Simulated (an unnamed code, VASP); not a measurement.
## Sr in VASP and in the unnamed code

```xyz
4
Lattice="4.2714 0.0000 0.0000 -2.1357 3.6992 0.0000 0.0000 0.0000 14.2522" Properties=species:S:1:pos:R:3 pbc="T T T"
Sr    0.0000    0.0000    0.0000
Sr    0.0000    2.4661    3.5631
Sr    0.0000    0.0000    7.1261
Sr    2.1357    1.2331   10.6892
```

Alike in both runs: functional r2SCAN; k mesh 6 × 6 × 2; occupations gaussian, width 0.1 eV; no spin polarisation.

The unnamed code relaxed the structure, and its values are those at the end. VASP's run is a single point on that final structure, the one shown.

|  | VASP | unnamed code |
| --- | --- | --- |
| version | VASP 6.6.1 | unnamed code |
| potentials or method | VASP PAW PBE potentials, release 64 (Sr_sv) | scalar-relativistic, plane waves, PAW |
| plane-wave cutoff (eV) | 520 | 500 |
| valence electrons in the cell | 40 | 40 |

The unnamed code gave:

- gap on the k mesh at the Fermi level (eV): none
- pressure (GPa): 0.1

Question: What did VASP give for the same quantities?

Answer: gap on the k mesh at the Fermi level (eV): none; pressure (GPa): 0.2.

VASP's potentials were made for PBE, not for r2SCAN. A gap of «none» marks a metal or a gap that the smearing closes.

Cost of the runs:

|  | VASP | unnamed code |
| --- | --- | --- |
| wall time | not given | 115 s |
| run on | 1 core | 1 thread |
| processor | AMD EPYC 7571 | Intel Xeon at 2.5 GHz (Skylake/Cascade Lake) |
| launch command | `mpirun -np 1 vasp_std > vasp.out` | `dft run input.yaml --threads 1 --pin off --max-ram 2560MiB --backend cpu --events-out ev --progress --plain --runs-dir out` |

Each run was timed once on a shared host, so it is rough. The unnamed code's time covers its whole relaxation, of 9 steps. The unnamed code was a development build.
